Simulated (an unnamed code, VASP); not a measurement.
ZnS: VASP beside the unnamed code

```
Zn S
1.0
     3.88156    0.00000    0.00000
    -1.94078    3.36153    0.00000
     0.00000    0.00000    6.17602
Zn S
2 2
Direct
  0.33333 0.66667 0.99768
  0.66667 0.33333 0.49768
  0.33333 0.66667 0.37732
  0.66667 0.33333 0.87732
```

Change from the starting cell: epitaxial_xy strain +2.0%.

Alike in both runs: task single point; functional HSE06; k mesh 6 × 6 × 4; no spin polarisation.

|  | VASP | unnamed code |
| --- | --- | --- |
| version | VASP 6.6.1 | unnamed code |
| potentials or method | VASP PAW PBE potentials, release 64 (Zn, S) | plane waves, PAW |
| plane-wave cutoff (eV) | 520 | 420 |
| occupations | gaussian, width 0.01 eV | fixed |
| valence electrons in the cell | 36 | 36 |

```csv
,VASP,unnamed code,unnamed code less VASP
gap on the k mesh at the Fermi level (eV),3.30,3.31,+0.013
pressure (GPa),-0.6,-0.6,0.00
"traceless stress, the component that is largest in VASP (GPa)",1.87,1.85,-0.016
rms of the force components (eV/Å),0.008,0.008,-0.0001
```

Atom by atom the forces differ by 0.000 eV/Å (rms over components). The unnamed code's warnings: stress exchange threshold loose, stress scf threshold loose.

How long it took:

- unnamed code: 44 s of wall time on 1 NVIDIA H100 GPU, with 2 threads of an AMD EPYC 7R13 (Zen 3).

Each time is that of a single run on a shared host, so it is rough. A run may also have computed things that aren't shown. The unnamed code was a development build. These times show the scale of the cost.
